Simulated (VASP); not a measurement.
# MgF2 (P4_2/mnm) in VASP: a series of runs

Runs on MgF2. Level: r2SCAN. Tasks: single point.

Everything below comes from runs of VASP 6.6.1. Logs are shortened: lines on timing, memory, paths and dates and some standing lists are left out, and cuts for length are marked.

## Step 1: The cell of the first run

The structure is tetragonal, space group P4_2/mnm (No. 136). The conventional cell has a = 4.668 Å, b = 4.668 Å, c = 3.077 Å, α = 90.00°, β = 90.00°, γ = 90.00°. Mg (site symmetry mmm) has 6 F at 2.00 to 2.01 Å within 2.7 Å. F (site symmetry m2m) has 3 Mg at 2.00 to 2.01 Å and 1 F at 2.59 Å within 2.7 Å.

## Step 2: Single point, r2SCAN (strain +1.0%)

The input, POSCAR:

```
MgF2
1.0
    4.6682361545      0.0000000000      0.0000000000
    0.0000000000      4.6682361545      0.0000000000
    0.0000000000      0.0000000000      3.0765728771
Mg F
2 4
Direct
    0.0000000000      0.0000000000      0.0000000000
    0.5000000000      0.5000000000      0.5000000000
    0.3035913716      0.3035913716      0.0000000000
    0.1964086284      0.8035913716      0.5000000000
    0.8035913716      0.1964086284      0.5000000000
    0.6964086284      0.6964086284      0.0000000000
```

The input, INCAR.step1:

```
PREC = Accurate
ENCUT = 920
ISMEAR = 0
SIGMA = 0.01
LREAL = False
LASPH = True
NELM = 120
NBANDS = 33
GGA = PE
ALGO = Normal
EDIFF = 1E-5
LWAVE = True
LCHARG = False
GGA_COMPAT = False
```

The input, INCAR.step2:

```
PREC = Accurate
ENCUT = 920
EDIFF = 1E-6
ISMEAR = 0
SIGMA = 0.01
LREAL = False
LASPH = True
NELM = 120
ALGO = Normal
ISIF = 2
LWAVE = False
LCHARG = True
METAGGA = R2SCAN
LMIXTAU = True
LELF = True
LVHAR = True
NBANDS = 33
ISTART = 1
GGA_COMPAT = False
```

The input, KPOINTS:

```
regular mesh
0
Gamma
  6 6 8
```

Potentials or basis: VASP PAW PBE potentials, release 64 (Mg_sv, F).

Started as:

```sh
$ cat potpaw_PBE.64/Mg_sv/POTCAR potpaw_PBE.64/F/POTCAR > POTCAR
$ cp INCAR.step1 INCAR
$ mpirun -np 1 vasp_std > vasp.out
$ cp INCAR.step2 INCAR
$ mpirun -np 1 vasp_std > vasp.out
```

OUTCAR:

```text
PREC = Accurate
   ENCUT = 920
   EDIFF = 1E-6
   ISMEAR = 0
   LREAL = False
   LASPH = True
   NELM = 120
   ISIF = 2
   METAGGA = R2SCAN
   ISTART = 1

 ion  position               nearest neighbor table
   1  0.000  0.000  0.000-   3 2.00   6 2.00   5 2.01   4 2.01   4 2.01   5 2.01
   2  0.500  0.500  0.500-   4 2.00   5 2.00   3 2.01   6 2.01   3 2.01   6 2.01
   3  0.304  0.304  0.000-   1 2.00   2 2.01   2 2.01
   4  0.196  0.804  0.500-   2 2.00   1 2.01   1 2.01
   5  0.804  0.196  0.500-   2 2.00   1 2.01   1 2.01
   6  0.696  0.696  0.000-   1 2.00   2 2.01   2 2.01

  LATTYP: Found a simple tetragonal cell.
 ALAT       =     4.6682361545
 C/A-ratio  =     0.6590439676

  Lattice vectors:

 A1 = (   4.6682361545,   0.0000000000,   0.0000000000)
 A2 = (   0.0000000000,   4.6682361545,   0.0000000000)
 A3 = (   0.0000000000,   0.0000000000,   3.0765728771)

Analysis of symmetry for initial positions (statically):
=====================================================================
 Subroutine PRICEL returns:
 Original cell was already a primitive cell.

 Routine SETGRP: Setting up the symmetry group for a
 simple tetragonal supercell.

 Subroutine GETGRP returns: Found 16 space group operations
 (whereof  8 operations were pure point group operations)
 out of a pool of 16 trial point group operations.

The static configuration has the point symmetry D_2h.
 The point group associated with its full space group is D_4h.

Analysis of symmetry for dynamics (positions and initial velocities):
=====================================================================
 Subroutine PRICEL returns:
 Original cell was already a primitive cell.

 Routine SETGRP: Setting up the symmetry group for a
 simple tetragonal supercell.

 Subroutine GETGRP returns: Found 16 space group operations
 (whereof  8 operations were pure point group operations)
 out of a pool of 16 trial point group operations.

The dynamic configuration has the point symmetry D_2h.
 The point group associated with its full space group is D_4h.

 Subroutine INISYM returns: Found 16 space group operations
 (whereof  8 operations are pure point group operations),
 and found     1 'primitive' translations

----------------------------------------------------------------------------------------

                                     Primitive cell

  volume of cell :      67.0460

  direct lattice vectors                    reciprocal lattice vectors
     4.668236154  0.000000000  0.000000000     0.214213670  0.000000000  0.000000000
     0.000000000  4.668236154  0.000000000     0.000000000  0.214213670  0.000000000
     0.000000000  0.000000000  3.076572877     0.000000000  0.000000000  0.325036994

  length of vectors
     4.668236154  4.668236154  3.076572877     0.214213670  0.214213670  0.325036994

  position of ions in fractional coordinates (direct lattice)
     0.000000000  0.000000000  0.000000000
     0.500000000  0.500000000  0.500000000
     0.303591372  0.303591372  0.000000000
     0.196408628  0.803591372  0.500000000
     0.803591372  0.196408628  0.500000000
     0.696408628  0.696408628  0.000000000

  ion indices of the primitive-cell ions
   primitive index   ion index
                 1           1
                 2           2
                 3           3
                 4           4
                 5           5
                 6           6

----------------------------------------------------------------------------------------

 KPOINTS: regular mesh

Automatic generation of k-mesh.
 Grid dimensions read from file:
 generate k-points for:    6    6    8

 Generating k-lattice:

  Cartesian coordinates                     Fractional coordinates (reciprocal lattice)
     0.035702278  0.000000000  0.000000000     0.166666667  0.000000000  0.000000000
     0.000000000  0.035702278  0.000000000     0.000000000  0.166666667  0.000000000
     0.000000000  0.000000000  0.040629624     0.000000000  0.000000000  0.125000000

  Length of vectors
     0.035702278  0.035702278  0.040629624

  Shift w.r.t. Gamma in fractional coordinates (k-lattice)
     0.000000000  0.000000000  0.000000000

 Subroutine IBZKPT returns following result:
 ===========================================

 Found     50 irreducible k-points:

 Following reciprocal coordinates:
            Coordinates               Weight
  0.000000  0.000000  0.000000      1.000000
  0.166667  0.000000  0.000000      4.000000
  0.333333  0.000000  0.000000      4.000000
  0.500000  0.000000  0.000000      2.000000
  0.166667  0.166667  0.000000      4.000000
  0.333333  0.166667  0.000000      8.000000
[... 16 lines left out ...]
  0.333333  0.000000  0.250000      8.000000
  0.500000  0.000000  0.250000      4.000000
 [... further k-points ...]
   k-points           NKPTS =     50   k-points in BZ     NKDIM =     50   number of bands    NBANDS=     33
   number of dos      NEDOS =    301   number of ions     NIONS =      6
   total plane-waves  NPLWV =  69120
   dimension x,y,z NGX =    48 NGY =   48 NGZ =   30
   dimension x,y,z NGXF=    96 NGYF=   96 NGZF=   60
   ions per type =               2   4
   NGX,Y,Z   is equivalent  to a cutoff of  17.09, 17.09, 16.21 a.u.
   NGXF,Y,Z  is equivalent  to a cutoff of  34.19, 34.19, 32.42 a.u.
 SYSTEM =  unknown system
   PREC   = accura    normal or accurate (medium, high low for compatibility)
   ISTART =      1    job   : 0-new  1-cont  2-samecut
   ICHARG =      0    charge: 1-file 2-atom 10-const
   ISPIN  =      1    spin polarized calculation?
   LNONCOLLINEAR =      F non collinear calculations
   LSORBIT =      F    spin-orbit coupling
   LASPH  =      T    aspherical Exc in radial PAW
   ENCUT  =  920.0 eV  67.62 Ry    8.22 a.u.  11.55 11.55  7.61*2*pi/ulx,y,z
   NELM   =    120;   NELMIN=  2; NELMDL=  0     # of ELM steps
   EDIFF  = 0.1E-05   stopping-criterion for ELM
   LREAL  =      F    real-space projection
   EDIFFG = 0.1E-04   stopping-criterion for IOM
   NSW    =      0    number of steps for IOM
   IBRION =     -1    ionic relax: 0-MD 1-quasi-New 2-CG
   NFREE  =      0    steps in history (QN), initial steepest desc. (CG)
   ISIF   =      2    stress and relaxation
   ISYM   =      2    0-nonsym 1-usesym 2-fastsym
   POTIM  = 0.5000    time-step for ionic-motion
   TEBEG  =    0.0;   TEEND  =   0.0 temperature during run
   PSTRESS=    0.0 pullay stress
   NELECT =      48.0000    total number of electrons
   NUPDOWN=      -1.0000    fix difference up-down
   EMIN   =  10.00;   EMAX   =-10.00  energy-range for DOS
   EFERMI =   0.00;   METHOD = LEGACY
   ISMEAR =     0;   SIGMA  =   0.01  broadening in eV -4-tet -1-fermi 0-gaus
   EFERMI_NEDOS =   21; number of points for ismear=-14 and -15
   IALGO  =     38    algorithm
   IMIX   =      4    mixing-type and parameters
     AMIX     =   0.40;   BMIX     =  1.00
     AMIX_MAG =   1.60;   BMIX_MAG =  1.00
  volume/ion in A,a.u.               =      11.17        75.41
  Fermi-wavevector in a.u.,A,eV,Ry     =   1.464528  2.767556 29.182344  2.144842
  Thomas-Fermi vector in A             =   2.580493
   LORBIT       =      0    0 simple, 1 ext, 2 COOP (PROOUT), +10 PAW based schemes
   METAGGA = R2SCAN    functional components
   LHFCALC =     F    Hartree Fock is set to
   AEXX    =    0.0000 exact exchange contribution
   IVDW    =     0    specifies the selected vdW correction
   LEPSILON=     F    determine dielectric tensor
   LRPA    =     F    only Hartree local field effects (RPA)
 non-spin polarized calculation
 Gauss-broadening in eV      SIGMA  =   0.01
  energy-cutoff  :      920.00
  volume of cell :       67.05
 maximum number of plane-waves:      4273
 NGX is ok and might be reduce to    48

 number of electron      48.0000003 magnetization

 Free energy of the ion-electron system (eV)
  ---------------------------------------------------
  ext. energy  EPLUGINS =         0.00000000
  ---------------------------------------------------
  free energy    TOTEN  =       -43.81704584 eV

  energy without entropy =      -43.81704584  energy(sigma->0) =      -43.81704584

 E-fermi :  -2.0096     XC(G=0): -10.3514

 val. band max:       -2.1733477335   @ k =   0.0000   0.0000   0.0000
 cond. band min:       5.6958393526   @ k =   0.0000   0.0000   0.0000
 fundamental gap:      7.8691870861
 Fermi energy:        -2.0095630884

 k-point     1 :       0.0000    0.0000    0.0000
  band No.  band energies     occupation
      1     -75.5779      2.00000
      2     -75.5772      2.00000
      3     -40.7185      2.00000
      4     -40.7185      2.00000
      5     -40.6911      2.00000
      6     -40.6911      2.00000
[... 25 lines left out ...]
     32      17.3577      0.00000
     33      17.3577      0.00000

 k-point     2 :       0.1667    0.0000    0.0000
  band No.  band energies     occupation
      1     -75.5778      2.00000
      2     -75.5772      2.00000
      3     -40.7179      2.00000
      4     -40.7179      2.00000
      5     -40.6917      2.00000
      6     -40.6917      2.00000
[... 25 lines left out ...]
     32      17.0849      0.00000
     33      17.4779      0.00000

 k-point     3 :       0.3333    0.0000    0.0000
  band No.  band energies     occupation
      1     -75.5777      2.00000
      2     -75.5774      2.00000
      3     -40.7166      2.00000
      4     -40.7166      2.00000
      5     -40.6931      2.00000
      6     -40.6930      2.00000
[... 25 lines left out ...]
     32      16.7472      0.00000
     33      17.2640      0.00000

 k-point     4 :       0.5000    0.0000    0.0000
  band No.  band energies     occupation
      1     -75.5775      2.00000
      2     -75.5775      2.00000
      3     -40.7159      2.00000
      4     -40.7159      2.00000
      5     -40.6938      2.00000
      6     -40.6938      2.00000
[... 25 lines left out ...]
     32      16.4277      0.00000
     33      17.2969      0.00000

 k-point     5 :       0.1667    0.1667    0.0000
  band No.  band energies     occupation
      1     -75.5777      2.00000
      2     -75.5773      2.00000
      3     -40.7186      2.00000
      4     -40.7165      2.00000
      5     -40.6931      2.00000
      6     -40.6910      2.00000
[... 604 lines left out ...]
 k-point    22 :       0.1667    0.0000    0.2500
  band No.  band energies     occupation
      1     -75.5768      2.00000
      2     -75.5764      2.00000
      3     -40.7124      2.00000
      4     -40.7121      2.00000
      5     -40.7064      2.00000
      6     -40.7050      2.00000
[... 25 lines left out ...]
     32      16.2891      0.00000
     33      16.8366      0.00000

 k-point    23 :       0.3333    0.0000    0.2500
  band No.  band energies     occupation
      1     -75.5767      2.00000
      2     -75.5764      2.00000
      3     -40.7120      2.00000
      4     -40.7114      2.00000
      5     -40.7065      2.00000
      6     -40.7064      2.00000
[... 25 lines left out ...]
     32      15.5126      0.00000
     33      16.0192      0.00000

 k-point    24 :       0.5000    0.0000    0.2500
  band No.  band energies     occupation
      1     -75.5766      2.00000
      2     -75.5766      2.00000
      3     -40.7113      2.00000
      4     -40.7113      2.00000
      5     -40.7068      2.00000
      6     -40.7068      2.00000
[... 25 lines left out ...]
     32      15.0126      0.00000
     33      16.5672      0.00000

 [... further k-points ...]

------------------------ aborting loop because EDIFF is reached ----------------------------------------

  FORCE on cell =-STRESS in cart. coord.  units (eV):
  Direction    XX          YY          ZZ          XY          YZ          ZX
  --------------------------------------------------------------------------------------
  -------------------------------------------------------------------------------------
  Total       -1.1354453     -1.1354453     -1.1979531      0.0000000      0.0000000      0.0000000
  in kB      -27.1333828    -27.1333828    -28.6271124      0.0000000      0.0000000      0.0000000
  external PRESSURE =     -27.6312927 kB  Pullay stress =       0.0000000 kB

 VOLUME and BASIS-vectors are now :
 -----------------------------------------------------------------------------
  energy-cutoff  :      920.00
  volume of cell :       67.05
      direct lattice vectors                 reciprocal lattice vectors
     4.668236154  0.000000000  0.000000000     0.214213670  0.000000000  0.000000000
     0.000000000  4.668236154  0.000000000     0.000000000  0.214213670  0.000000000
     0.000000000  0.000000000  3.076572877     0.000000000  0.000000000  0.325036994

 POSITION                                       TOTAL-FORCE (eV/Angst)
 -----------------------------------------------------------------------------------
      0.00000      0.00000      0.00000         0.000000      0.000000     -0.000000
      2.33412      2.33412      1.53829         0.000000      0.000000     -0.000000
      1.41724      1.41724      0.00000        -0.005868     -0.005868     -0.000000
      0.91688      3.75135      1.53829         0.005868     -0.005868     -0.000000
      3.75135      0.91688      1.53829        -0.005868      0.005868      0.000000
      3.25100      3.25100      0.00000         0.005868      0.005868      0.000000
 -----------------------------------------------------------------------------------
    total drift:                                0.000000     -0.000000     -0.000000

  FREE ENERGIE OF THE ION-ELECTRON SYSTEM (eV)
  ---------------------------------------------------
  free  energy   TOTEN  =       -43.8170458389 eV

  energy  without entropy=      -43.8170458389  energy(sigma->0) =      -43.81704584
```

Wall time 10 min (1 thread of Intel Xeon Platinum 8259CL at 2.50GHz (Skylake/Cascade Lake), shared host); peak memory 0.39 GiB.

What came out:

```
Free energy            : -43.8170 eV
Pressure               : -2.8 GPa
Largest force          : 0.008 eV/Å
Band gap on the k mesh : 7.87 eV
```

Forces in eV/Å, atoms in the order of the input:
```
Mg   0.000  0.000  0.000
Mg   0.000  0.000  0.000
F   -0.006 -0.006  0.000
F    0.006 -0.006  0.000
F   -0.006  0.006  0.000
F    0.006  0.006  0.000
```

Stress tensor (GPa, compression positive):
```
-2.71  0.00  0.00
 0.00 -2.71  0.00
 0.00  0.00 -2.86
```

Caveat: the cell differs from its parent crystal (strain +1.0%); the structure was generated, so it needn't be the stable form of MgF2; the PAW data sets were made with another functional, which shifts forces and pressure a little. A k mesh can miss the band edges.

(Continued in part 2 of 2.)
